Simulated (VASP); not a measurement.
A run of VASP 6.6.1 is set up as follows.

Contents of INCAR:

```
ALGO     = Normal         # electronic algorithm
EDIFF    = 1E-8           # SCF threshold, eV
ENCUT    = 400            # plane-wave cutoff, eV
GGA      = CA             # functional
GGA_COMPAT= False        
ISIF     = 2              # what is computed and relaxed
ISMEAR   = 0              # smearing method
LASPH    = True           # aspherical terms in the spheres
LCHARG   = False          # write CHGCAR
LEFG     = True         
LREAL    = False          # projectors in reciprocal space
LWAVE    = False          # write WAVECAR
NBANDS   = 73             # bands
NELM     = 120            # most SCF steps
PREC     = Accurate       # precision mode
SIGMA    = 0.01           # smearing width, eV
```

File KPOINTS:

```
k-points
0
Gamma
  6 6 4
```

The input POSCAR:

```
Cs3Bi2Br9
1.0
    7.6834082120      0.0000000000      0.0000000000
   -3.8417041060      6.6540266992      0.0000000000
    0.0000000000      0.0000000000      9.5858948832
Cs Bi Br
3 2 9
Direct
    0.6666666667      0.3333333333      0.6620793639
    0.3333333333      0.6666666667      0.3379206361
    0.0000000000      0.0000000000      0.0000000000
    0.6666666667      0.3333333333      0.1957683007
    0.3333333333      0.6666666667      0.8042316993
    0.5000000000      0.5000000000      0.0000000000
    0.5000000000      0.0000000000      0.0000000000
    0.0000000000      0.5000000000      0.0000000000
    0.3195812980      0.1597906490      0.3441811122
    0.8402093510      0.1597906490      0.3441811122
    0.8402093510      0.6804187020      0.3441811122
    0.1597906490      0.3195812980      0.6558188878
    0.1597906490      0.8402093510      0.6558188878
    0.6804187020      0.8402093510      0.6558188878
```

Potentials or basis: VASP PAW LDA potentials, release 64 (Cs_sv, Bi_d, Br).

The run is started by

```bash
$ cat potpaw_LDA.64/Cs_sv/POTCAR potpaw_LDA.64/Bi_d/POTCAR potpaw_LDA.64/Br/POTCAR > POTCAR
$ mpirun -np 1 vasp_std > vasp.out
```

**Question.** Predict the band gap on the k mesh.

**Answer.** 2.16 eV (least direct gap 2.22 eV).

**Question.** Predict the largest force.

**Answer.** 0.024 eV/Å.

**Question.** Predict the pressure.

**Answer.** 0.0 GPa.

Forces on the atoms (eV/Å):
```
Cs   0.000  0.000  0.001
Cs   0.000  0.000 -0.001
Cs   0.000  0.000  0.000
Bi   0.000  0.000 -0.019
Bi   0.000  0.000  0.019
Br   0.000  0.000  0.000
Br   0.000  0.000  0.000
Br   0.000  0.000  0.000
Br  -0.017 -0.010  0.012
Br   0.017 -0.010  0.012
Br   0.000  0.020  0.012
Br   0.000 -0.020 -0.012
Br  -0.017  0.010 -0.012
Br   0.017  0.010 -0.012
```

Caveat: without QUAD_EFG the Cq values of the log hold for a quadrupole moment of 1 mb, not for the nuclei; spin-orbit coupling is left out, which moves the levels of the heavy elements. A k mesh can miss the band edges.

The VASP run behind this (14 atoms in its input) took 27 min of wall time on one MPI rank of Intel Xeon 8259CL. The host was shared with other jobs.
